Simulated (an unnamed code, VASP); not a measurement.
**One calculation of TeRu, two programs**

File INCAR:

```
SYSTEM = TeRu
  ALGO = Normal
  EDIFF = 1E-6
  ENCUT = 520
  GGA = PS
  ISIF = 2
  ISMEAR = 0
  LASPH = .True.
  LCHARG = .False.
  LREAL = .False.
  LWAVE = .False.
  NBANDS = 17
  NELM = 80
  PREC = Accurate
  SIGMA = 0.05
```

Contents of KPOINTS:

```
k-points
0
Gamma
  8 8 8
  0 0 0
```

POSCAR

```
TeRu
1.0
    0.0000000000      2.9070868265      2.9070868265
    2.9070868265      0.0000000000      2.9070868265
    2.9070868265      2.9070868265      0.0000000000
Ru Te
1 1
Direct
    0.0206392184      0.0206392184     -0.0206392184
    0.2500000000      0.2500000000      0.2500000000
```

Input for the unnamed code:

```yaml
crystal:
  lattice:
    - [0.0, 2.9070868265, 2.9070868265]
    - [2.9070868265, 0.0, 2.9070868265]
    - [2.9070868265, 2.9070868265, 0.0]
  atoms:
    - { symbol: Ru, position: [0.0206392184, 0.0206392184, -0.0206392184] }
    - { symbol: Te, position: [0.25, 0.25, 0.25] }
basis:
  ecutwfc: 420
  ecutrho_ratio: 4
kpoints:
  mp_grid: { grid: [8, 8, 8] }
hamiltonian:
  xc: pbesol
scf:
  occupations: { method: gaussian, width: 0.05 }
output:
  forces: true
  stress: true
  eigenvalues: true
```

Alike in both runs: task single point; functional PBEsol; k mesh 8 × 8 × 8; occupations gaussian, width 0.05 eV; no spin polarisation.

```csv
,VASP,unnamed code
version,VASP 6.6.1,unnamed code
potentials or method,"VASP PAW PBE potentials, release 64 (Ru_pv, Te), cutoff 520 eV","scalar-relativistic, plane waves, PAW"
valence electrons in the cell,20,32
```

|  | VASP | unnamed code | unnamed code less VASP |
| --- | --- | --- | --- |
| gap on the k mesh at the Fermi level (eV) | none | none | - |
| pressure (GPa) | 0.7 | 0.8 | +0.09 |
| traceless stress, the component that is largest in VASP (GPa) | 6.12 | 6.15 | +0.029 |
| rms of the force components (eV/Å) | 0.905 | 0.909 | +0.0041 |

VASP's potentials were made for PBE, not for PBEsol. Atom by atom the forces differ by 0.004 eV/Å (rms over components). A gap of «none» marks a metal or a gap that the smearing closes. VASP's potentials hold 20 valence electrons a cell and the unnamed code's 32, so a difference there can come from the potentials and not from the codes.

Spin-orbit coupling is off throughout.

Cost of the runs:

|  | unnamed code | VASP |
| --- | --- | --- |
| wall time | 4 s | not given |
| run on | 4 threads | 1 core |
| processor | not recorded | AMD EPYC 9R45 (Zen 5) |
| launch command | `dft run input.yaml --threads 4 --pin off --max-ram 4096MiB --backend cpu --events-out ev --progress --plain --runs-dir out` | `mpirun -np 1 vasp_std > vasp.out` |

Each run was timed once on a host shared with other jobs, which can slow it. A time includes anything else that the run computed. The unnamed code was a development build.
